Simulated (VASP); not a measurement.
Write the native input for VASP 6.6.1 that does the following.

```yaml
Task: single point
Functional: PBE
Dispersion: D3(BJ)
Potentials_or_basis: VASP PAW PBE potentials, release 64 (Si, W_sv)
Cutoff: 500 eV
k_mesh: 10 × 10 × 10
Occupations: gaussian, width 0.05 eV
Spin: no spin polarisation
Dipole_correction: no
Further_INCAR_settings: ALGO = Normal; EDIFF = 1e-06; NBANDS = 18
```

The structure of Si2W lies in POSCAR:

```
Si2W
1.0
   -1.5894861725      1.5894861725      3.8767059346
    1.5894861725     -1.5894861725      3.8767059346
    1.5894861725      1.5894861725     -3.8767059346
Si W
2 1
Direct
    0.3343501737      0.3343501737      0.0000000000
    0.6656498263      0.6656498263      0.0000000000
    0.0000000000      0.0000000000      0.0000000000
```

The input as run:

INCAR

```
PREC = Accurate ; ENCUT = 500
EDIFF = 1E-6 ; ISMEAR = 0
SIGMA = 0.05 ; LREAL = False
LASPH = True ; NELM = 120
ALGO = Normal ; ISIF = 2
LWAVE = False ; LCHARG = False
GGA = PE ; IVDW = 12
NBANDS = 18 ; GGA_COMPAT = False
```

KPOINTS

```
Automatic mesh
0
Gamma
  10 10 10
```

Potentials or basis: VASP PAW PBE potentials, release 64 (Si, W_sv).

Launch:

```sh
$ cat potpaw_PBE.64/Si/POTCAR potpaw_PBE.64/W_sv/POTCAR > POTCAR
$ mpirun -np 1 vasp_std > vasp.out
```

Results of the run:

```json
{
  "Pressure": "3.8 GPa",
  "Largest force": "0.055 eV/Å",
  "Band gap on the k mesh": "zero (bands 11 and 12 overlap by 1.37 eV)",
  "Dispersion energy per atom": "-0.591 eV"
}
```

Caveat: three body term missing; the cell stands under pressure; spin-orbit coupling is left out, which moves the levels of the heavy elements.

It took 100 s on 1 thread of Intel Xeon 8481C, with other jobs on the host, peak memory 0.25 GiB.
